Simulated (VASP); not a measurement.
# Be4TeSe3 (P-62m) in VASP: single point with PBE

Aim: the single point of Be4TeSe3 with PBE.

Everything below comes from runs of VASP 6.6.1. Logs are shortened: lines on timing, memory, paths and dates and some standing lists are left out, and cuts for length are marked.

## 1. The cell of the first run

It takes space group P-62m (No. 189, hexagonal). The conventional cell has a = 6.679 Å, b = 6.679 Å, c = 5.058 Å, α = 90.00°, β = 90.00°, γ = 120.00°. Be (site symmetry m2m) has 3 Se at 2.11 to 2.29 Å and 1 Be at 2.20 Å within 2.8 Å. Be (site symmetry -62m) has 3 Be at 2.20 Å and 3 Se at 2.37 Å and 2 Te at 2.53 Å within 2.9 Å. Te (site symmetry -62m) has 8 Be at 2.53 to 3.35 Å and 6 Se at 3.47 Å within 3.5 Å. Within 2.8 Å of Se (site symmetry m2m) lie 4 Be at 2.11 to 2.37 Å.

The cell was generated, and may not be a known phase.

## 2. Single point, PBE

File INCAR:

```
  PREC = Accurate
  ENCUT = 600
  EDIFF = 1E-6
  ISMEAR = 0
  SIGMA = 0.15
  LREAL = False
  LASPH = True
  NELM = 120
  ALGO = Normal
  ISIF = 2
  LWAVE = False
  LCHARG = True
  GGA = PE
  LELF = True
  LVHAR = True
  NBANDS = 26
  GGA_COMPAT = False
```

File KPOINTS:

```
Automatic mesh
0
Gamma
  3 3 2
```

File POSCAR:

```
Be4TeSe3
1.0
    6.6792576776      0.0000000000      0.0000000000
   -3.3396288388      5.7844068272      0.0000000000
    0.0000000000      0.0000000000      5.0581846442
Be Te Se
4 1 3
Direct
    0.6704578418      0.0000000000      0.0000000000
    0.0000000000      0.6704578418      0.0000000000
    0.3295421582      0.3295421582      0.0000000000
    0.0000000000      0.0000000000      0.0000000000
    0.0000000000      0.0000000000      0.5000000000
    0.3548435806      0.0000000000      0.0000000000
    0.0000000000      0.3548435806      0.0000000000
    0.6451564194      0.6451564194      0.0000000000
```

Potentials or basis: VASP PAW PBE potentials, release 64 (Be, Te, Se).

Command:

```console
$ cat potpaw_PBE.64/Be/POTCAR potpaw_PBE.64/Te/POTCAR potpaw_PBE.64/Se/POTCAR > POTCAR
$ mpirun -np 1 vasp_std > vasp.out
```

OUTCAR:

```text
PREC = Accurate
   ENCUT = 600
   EDIFF = 1E-6
   ISMEAR = 0
   LREAL = False
   LASPH = True
   NELM = 120
   ISIF = 2
   GGA = PE

 ion  position               nearest neighbor table
   1  0.670  0.000  0.000-   6 2.11   4 2.20   7 2.29   8 2.29
   2  0.000  0.670  0.000-   7 2.11   4 2.20   6 2.29   8 2.29
   3  0.330  0.330  0.000-   8 2.11   4 2.20   6 2.29   7 2.29
   4  0.000  0.000  0.000-   2 2.20   3 2.20   1 2.20   7 2.37   8 2.37   6 2.37   5 2.53   5 2.53

   5  0.000  0.000  0.500-   4 2.53   4 2.53
   6  0.355  0.000  0.000-   1 2.11   2 2.29   3 2.29   4 2.37
   7  0.000  0.355  0.000-   2 2.11   1 2.29   3 2.29   4 2.37
   8  0.645  0.645  0.000-   3 2.11   1 2.29   2 2.29   4 2.37

  LATTYP: Found a hexagonal cell.
 ALAT       =     6.6792576776
 C/A-ratio  =     0.7572974256

  Lattice vectors:

 A1 = (   6.6792576776,   0.0000000000,   0.0000000000)
 A2 = (  -3.3396288388,   5.7844068272,   0.0000000000)
 A3 = (   0.0000000000,   0.0000000000,   5.0581846442)

Analysis of symmetry for initial positions (statically):
=====================================================================
 Subroutine PRICEL returns:
 Original cell was already a primitive cell.

 Routine SETGRP: Setting up the symmetry group for a
 hexagonal supercell.

 Subroutine GETGRP returns: Found 12 space group operations
 (whereof 12 operations were pure point group operations)
 out of a pool of 24 trial point group operations.

The static configuration has the point symmetry D_3h.

Analysis of symmetry for dynamics (positions and initial velocities):
=====================================================================
 Subroutine PRICEL returns:
 Original cell was already a primitive cell.

 Routine SETGRP: Setting up the symmetry group for a
 hexagonal supercell.

 Subroutine GETGRP returns: Found 12 space group operations
 (whereof 12 operations were pure point group operations)
 out of a pool of 24 trial point group operations.

The dynamic configuration has the point symmetry D_3h.

 Subroutine INISYM returns: Found 12 space group operations
 (whereof 12 operations are pure point group operations),
 and found     1 'primitive' translations

----------------------------------------------------------------------------------------

                                     Primitive cell

  volume of cell :     195.4257

  direct lattice vectors                    reciprocal lattice vectors
     6.679257678  0.000000000  0.000000000     0.149717236  0.086439287  0.000000000
    -3.339628839  5.784406827  0.000000000     0.000000000  0.172878573  0.000000000
     0.000000000  0.000000000  5.058184644     0.000000000  0.000000000  0.197699386

  length of vectors
     6.679257678  6.679257678  5.058184644     0.172878573  0.172878573  0.197699386

  position of ions in fractional coordinates (direct lattice)
     0.670457842  0.000000000  0.000000000
     0.000000000  0.670457842  0.000000000
     0.329542158  0.329542158  0.000000000
     0.000000000  0.000000000  0.000000000
     0.000000000  0.000000000  0.500000000
     0.354843581  0.000000000  0.000000000
     0.000000000  0.354843581  0.000000000
     0.645156419  0.645156419  0.000000000

  ion indices of the primitive-cell ions
   primitive index   ion index
                 1           1
                 2           2
                 3           3
                 4           4
                 5           5
                 6           6
                 7           7
                 8           8

----------------------------------------------------------------------------------------

 KPOINTS: Automatic mesh

Automatic generation of k-mesh.
 Grid dimensions read from file:
 generate k-points for:    3    3    2

 Generating k-lattice:

  Cartesian coordinates                     Fractional coordinates (reciprocal lattice)
     0.049905745  0.028813096  0.000000000     0.333333333  0.000000000  0.000000000
     0.000000000  0.057626191  0.000000000     0.000000000  0.333333333  0.000000000
     0.000000000  0.000000000  0.098849693     0.000000000  0.000000000  0.500000000

  Length of vectors
     0.057626191  0.057626191  0.098849693

  Shift w.r.t. Gamma in fractional coordinates (k-lattice)
     0.000000000  0.000000000  0.000000000

 Subroutine IBZKPT returns following result:
 ===========================================

 Found      6 irreducible k-points:

 Following reciprocal coordinates:
            Coordinates               Weight
  0.000000  0.000000  0.000000      1.000000
  0.333333 -0.000000  0.000000      6.000000
  0.333333  0.333333  0.000000      2.000000
  0.000000  0.000000  0.500000      1.000000
  0.333333 -0.000000  0.500000      6.000000
  0.333333  0.333333  0.500000      2.000000
   k-points           NKPTS =      6   k-points in BZ     NKDIM =      6   number of bands    NBANDS=     26
   number of dos      NEDOS =    301   number of ions     NIONS =      8
   total plane-waves  NPLWV = 116640
   dimension x,y,z NGX =    54 NGY =   54 NGZ =   40
   dimension x,y,z NGXF=   108 NGYF=  108 NGZF=   80
   ions per type =               4   1   3
   NGX,Y,Z   is equivalent  to a cutoff of  13.44, 13.44, 13.15 a.u.
   NGXF,Y,Z  is equivalent  to a cutoff of  26.88, 26.88, 26.29 a.u.
 SYSTEM =  unknown system
   PREC   = accura    normal or accurate (medium, high low for compatibility)
   ISTART =      0    job   : 0-new  1-cont  2-samecut
   ICHARG =      2    charge: 1-file 2-atom 10-const
   ISPIN  =      1    spin polarized calculation?
   LNONCOLLINEAR =      F non collinear calculations
   LSORBIT =      F    spin-orbit coupling
   LASPH  =      T    aspherical Exc in radial PAW
   ENCUT  =  600.0 eV  44.10 Ry    6.64 a.u.  13.34 13.34 10.10*2*pi/ulx,y,z
   NELM   =    120;   NELMIN=  2; NELMDL= -5     # of ELM steps
   EDIFF  = 0.1E-05   stopping-criterion for ELM
   LREAL  =      F    real-space projection
   EDIFFG = 0.1E-04   stopping-criterion for IOM
   NSW    =      0    number of steps for IOM
   IBRION =     -1    ionic relax: 0-MD 1-quasi-New 2-CG
   NFREE  =      0    steps in history (QN), initial steepest desc. (CG)
   ISIF   =      2    stress and relaxation
   ISYM   =      2    0-nonsym 1-usesym 2-fastsym
   POTIM  = 0.5000    time-step for ionic-motion
   TEBEG  =    0.0;   TEEND  =   0.0 temperature during run
   PSTRESS=    0.0 pullay stress
   NELECT =      32.0000    total number of electrons
   NUPDOWN=      -1.0000    fix difference up-down
   EMIN   =  10.00;   EMAX   =-10.00  energy-range for DOS
   EFERMI =   0.00;   METHOD = LEGACY
   ISMEAR =     0;   SIGMA  =   0.15  broadening in eV -4-tet -1-fermi 0-gaus
   EFERMI_NEDOS =   21; number of points for ismear=-14 and -15
   IALGO  =     38    algorithm
   IMIX   =      4    mixing-type and parameters
     AMIX     =   0.40;   BMIX     =  1.00
     AMIX_MAG =   1.60;   BMIX_MAG =  1.00
  volume/ion in A,a.u.               =      24.43       164.85
  Fermi-wavevector in a.u.,A,eV,Ry     =   0.895635  1.692504 10.914071  0.802162
  Thomas-Fermi vector in A             =   2.017992
   LORBIT       =      0    0 simple, 1 ext, 2 COOP (PROOUT), +10 PAW based schemes
   GGA     = PE    functional components
   LHFCALC =     F    Hartree Fock is set to
   AEXX    =    0.0000 exact exchange contribution
   IVDW    =     0    specifies the selected vdW correction
   LEPSILON=     F    determine dielectric tensor
   LRPA    =     F    only Hartree local field effects (RPA)
 non-spin polarized calculation
 Gauss-broadening in eV      SIGMA  =   0.15
  energy-cutoff  :      600.00
  volume of cell :      195.43
 maximum number of plane-waves:      6548
 NGX is ok and might be reduce to    54

 number of electron      31.9999998 magnetization

 Free energy of the ion-electron system (eV)
  ---------------------------------------------------
  ext. energy  EPLUGINS =         0.00000000
  ---------------------------------------------------
  free energy    TOTEN  =       -27.94111918 eV

  energy without entropy =      -27.91530242  energy(sigma->0) =      -27.92821080

 E-fermi :   2.5358     XC(G=0):  -7.8508

 val. band max:        2.3875419740   @ k =   0.3333   0.3333   0.5000
 cond. band min:       2.5682348860   @ k =   0.3333   0.3333   0.0000
 fundamental gap:      0.1806929120
 Fermi energy:         2.5358173308

 k-point     1 :       0.0000    0.0000    0.0000
  band No.  band energies     occupation
      1     -12.1076      2.00000
      2     -11.1770      2.00000
      3     -11.1770      2.00000
      4      -7.8984      2.00000
      5      -4.2445      2.00000
      6      -4.2445      2.00000
[... 18 lines left out ...]
     25       7.5093      0.00000
     26       7.5093      0.00000

 k-point     2 :       0.3333   -0.0000    0.0000
  band No.  band energies     occupation
      1     -11.8911      2.00000
      2     -11.4030      2.00000
      3     -11.2680      2.00000
      4      -7.8609      2.00000
      5      -4.3065      2.00000
      6      -3.8884      2.00000
[... 18 lines left out ...]
     25       7.1674      0.00000
     26       7.7077      0.00000

 k-point     3 :       0.3333    0.3333    0.0000
  band No.  band energies     occupation
      1     -11.6297      2.00000
      2     -11.4944      2.00000
      3     -11.4944      2.00000
      4      -7.8255      2.00000
      5      -3.8037      2.00000
      6      -3.7566      2.00000
[... 18 lines left out ...]
     25       7.3510      0.00000
     26       8.1333      0.00000

 k-point     4 :       0.0000    0.0000    0.5000
  band No.  band energies     occupation
      1     -12.0057      2.00000
      2     -11.1548      2.00000
      3     -11.1548      2.00000
      4      -8.0181      2.00000
      5      -5.0851      2.00000
      6      -4.1015      2.00000
[... 18 lines left out ...]
     25       7.3535      0.00000
     26       7.5777      0.00000

 k-point     5 :       0.3333   -0.0000    0.5000
  band No.  band energies     occupation
      1     -11.7978      2.00000
      2     -11.3590      2.00000
      3     -11.2396      2.00000
      4      -8.0045      2.00000
      5      -5.1959      2.00000
      6      -4.0000      2.00000
[... 18 lines left out ...]
     25       6.6862      0.00000
     26       6.9360      0.00000

 k-point     6 :       0.3333    0.3333    0.5000
  band No.  band energies     occupation
      1     -11.5037      2.00000
      2     -11.4689      2.00000
      3     -11.4689      2.00000
      4      -7.9977      2.00000
      5      -5.0652      2.00000
      6      -3.6369      2.00000
[... 18 lines left out ...]
     25       7.6650      0.00000
     26       8.4286      0.00000

------------------------ aborting loop because EDIFF is reached ----------------------------------------

  FORCE on cell =-STRESS in cart. coord.  units (eV):
  Direction    XX          YY          ZZ          XY          YZ          ZX
  --------------------------------------------------------------------------------------
  -------------------------------------------------------------------------------------
  Total        0.5840713      0.5840713      0.0501967      0.0000000      0.0000000     -0.0000000
  in kB        4.7884476      4.7884476      0.4115327      0.0000000      0.0000000     -0.0000000
  external PRESSURE =       3.3294759 kB  Pullay stress =       0.0000000 kB

 VOLUME and BASIS-vectors are now :
 -----------------------------------------------------------------------------
  energy-cutoff  :      600.00
  volume of cell :      195.43
      direct lattice vectors                 reciprocal lattice vectors
     6.679257678  0.000000000  0.000000000     0.149717236  0.086439287  0.000000000
    -3.339628839  5.784406827  0.000000000     0.000000000  0.172878573  0.000000000
     0.000000000  0.000000000  5.058184644     0.000000000  0.000000000  0.197699386

 POSITION                                       TOTAL-FORCE (eV/Angst)
 -----------------------------------------------------------------------------------
      4.47816      0.00000      0.00000         0.041133      0.000000      0.000000
     -2.23908      3.87820      0.00000        -0.020566      0.035622      0.000000
      1.10055      1.90621      0.00000        -0.020566     -0.035622     -0.000000
      0.00000      0.00000      0.00000         0.000000      0.000000     -0.000000
      0.00000      0.00000      2.52909         0.000000      0.000000     -0.000000
      2.37009      0.00000      0.00000         0.025212      0.000000     -0.000000
     -1.18505      2.05256      0.00000        -0.012606      0.021834     -0.000000
      2.15458      3.73185      0.00000        -0.012606     -0.021834     -0.000000
 -----------------------------------------------------------------------------------
    total drift:                               -0.000001     -0.000002      0.000000

  FREE ENERGIE OF THE ION-ELECTRON SYSTEM (eV)
  ---------------------------------------------------
  free  energy   TOTEN  =       -27.9411191822 eV

  energy  without entropy=      -27.9153024204  energy(sigma->0) =      -27.92821080
```

Run time: 62 s. Hardware: 1 thread of Intel Xeon (Emerald Rapids), shared host; peak memory 0.34 GiB.

Results:

| Property | Result |
| --- | --- |
| Free energy | -27.9411 eV |
| Pressure | 0.3 GPa |
| Largest force | 0.041 eV/Å |
| Band gap on the k mesh | 0.18 eV (least direct gap 0.91 eV) |

Forces on the atoms (eV/Å):
```
Be   0.041  0.000  0.000
Be  -0.021  0.036  0.000
Be  -0.021 -0.036  0.000
Be   0.000  0.000  0.000
Te   0.000  0.000  0.000
Se   0.025  0.000  0.000
Se  -0.013  0.022  0.000
Se  -0.013 -0.022  0.000
```

Levels at points of the mesh, in eV from the valence-band top:
```tsv
k point	band 14	band 15	band 16	band 17	band 18	band 19
(0.00, 0.00, 0.00)	-1.39	-0.58	-0.58	0.90	1.42	1.42
(0.00, 0.00, 0.50)	-1.31	-0.72	-0.72	1.11	1.11	2.52
```

Caveat: the k points lie up to 0.62 Å⁻¹ apart; semilocal functionals underestimate gaps, and a narrow one can read as zero; spin-orbit coupling is left out, which moves the levels of the heavy elements. A k mesh can miss the band edges.
